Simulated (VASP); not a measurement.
A run of VASP 6.6.1 is set up as follows.

INCAR

```
SYSTEM = MgO
PREC = Accurate
ENCUT = 520
EDIFF = 1E-6
ISMEAR = 0
SIGMA = 0.05
LREAL = .False.
LASPH = .True.
NELM = 120
ALGO = Normal
ISIF = 2
LWAVE = .False.
LCHARG = .False.
LDIPOL = .True.
IDIPOL = 3
DIPOL = 0.5 0.5 0.391
GGA = PE
IVDW = 12
NBANDS = 16
GGA_COMPAT = .False.
NELMDL = -8
```

KPOINTS

```
Automatic mesh
0
Gamma
  9 9 1
  0 0 0
```

Contents of POSCAR:

```
MgO
1.0
    3.2945171183      0.0000000000      0.0000000000
   -1.6472585592      2.8531355176      0.0000000000
    0.0000000000      0.0000000000     17.5000000000
Mg O
2 2
Direct
    0.3333333333      0.6666666667      0.2571428571
    0.3333333333      0.6666666667      0.5257142857
    0.6666666667      0.3333333333      0.2571428571
    0.0000000000      1.0000000000      0.5257142857
```

Potentials or basis: VASP PAW PBE potentials, release 64 (Mg, O).

Run with:

```sh
$ cat potpaw_PBE.64/Mg/POTCAR potpaw_PBE.64/O/POTCAR > POTCAR
$ mpirun -np 1 vasp_std > vasp.out
```

Q: Estimate the band gap on the k mesh.

A: 3.04 eV (least direct gap 3.37 eV).

Q: What does it give for the dispersion energy per atom?

A: -0.097 eV.

Forces in eV/Å, atoms in the order of the input:
```
Mg   0.000  0.000  0.044
Mg   0.000  0.000 -0.044
O    0.000  0.000  0.004
O    0.000  0.000 -0.004
```

The PBE+D3(BJ) single point behind this (4 atoms in its input) took 38 s (wall time) on one MPI rank of Intel Xeon 8481C. The host was shared with other jobs.
